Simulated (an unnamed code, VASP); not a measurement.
Two plane-wave programs on BaBe4Ag

```xyz
12
Lattice="4.4150 0.0000 0.0000 0.0000 4.4150 0.0000 0.0000 0.0000 9.5134" Properties=species:S:1:pos:R:3 pbc="T T T"
Ba    0.0000    0.0000    0.0000
Ba    2.2075    2.2075    0.0000
Be    1.4557    3.6632    2.8441
Be    0.7518    1.4557    2.8441
Be    2.9593    0.7518    2.8441
Be    3.6632    2.9593    2.8441
Be    1.4557    0.7518    6.6693
Be    0.7518    2.9593    6.6693
Be    2.9593    3.6632    6.6693
Be    3.6632    1.4557    6.6693
Ag    0.0000    0.0000    4.7567
Ag    2.2075    2.2075    4.7567
```

Alike in both runs: functional PBE; k mesh 8 × 8 × 4; occupations gaussian, width 0.1 eV; no spin polarisation.

The unnamed code relaxed the structure, and its values are those at the end. VASP's run is a single point on that final structure, the one shown.

```csv
,VASP,unnamed code
version,VASP 6.6.1,unnamed code
potentials or method,"VASP PAW PBE potentials, release 64 (Ba_sv, Be, Ag)","scalar-relativistic, plane waves, PAW"
plane-wave cutoff (eV),520,420
valence electrons in the cell,58,74
```

The unnamed code gave:

```
gap on the k mesh at the Fermi level (eV) : none
pressure (GPa)                            : 0.0
rms of the force components (eV/Å)        : 0.001
```

**Question.** Which values does VASP return?

**Answer.** gap on the k mesh at the Fermi level (eV): none; pressure (GPa): 0.9; rms of the force components (eV/Å): 0.010.

A gap of «none» marks a metal or a gap that the smearing closes. VASP's potentials hold 58 valence electrons a cell and the unnamed code's 74, so a difference there can come from the potentials and not from the codes.

Spin-orbit coupling is off throughout.

How long it took:

|  | unnamed code | VASP |
| --- | --- | --- |
| wall time | 99 s | not given |
| run on | 1 thread | 1 core |
| processor | Arm Neoverse V2 | Intel Xeon 8259CL |
| launch command | `dft run input.yaml --threads 1 --pin off --max-ram 2560MiB --backend cpu --events-out ev --progress --plain --runs-dir out` | `mpirun -np 1 vasp_std > vasp.out` |

Each run was timed once on a shared host, so it is rough. The unnamed code's time covers its whole relaxation, of 4 steps. The unnamed code was a development build. These times show the scale of the cost.
